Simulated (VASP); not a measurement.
Runs of VASP 6.6.1 on Ta. Symmetry: Im-3m, No. 229, cubic system. The conventional cell has a = 3.303 Å, b = 3.303 Å, c = 3.303 Å, α = 90.00°, β = 90.00°, γ = 90.00°. Within 3.8 Å of Ta (site symmetry m-3m) lie 14 Ta at 2.86 to 3.30 Å. 

```csv
smearing,gap on the mesh (eV),pressure (GPa)
gaussian 0.025 eV,none,4.1
gaussian 0.05 eV,none,4.0
gaussian 0.1 eV,none,(a)
gaussian 0.15 eV,none,3.6
gaussian 0.25 eV,none,(b)
```

Alike in all rows: task single point; level PBE; potentials or basis VASP PAW PBE potentials, release 64 (Ta_pv); no spin polarisation; cell as given; k mesh 13 × 13 × 13; cutoff (eV) 500.

Q: Fill in the values left out.

A: (a) 3.8; (b) 3.5.

Caveats: the cell stands under pressure; spin-orbit coupling is left out, which moves the levels of the heavy elements; so wide a smearing shifts energies and pressures (at least some runs).

A k mesh can miss the band edges, and the runs leave out spin-orbit coupling on Ta.

A gap of «none» marks levels without a gap at the run's occupations.

Run times: 5 timed runs behind this (PBE single point) needed 8.8 to 10 s of wall time each (median 9.3 s), on one MPI rank of Intel Xeon 8259CL. Launch command: `mpirun -np 1 vasp_std > vasp.out`. The hosts were shared with other jobs, which can slow a run.
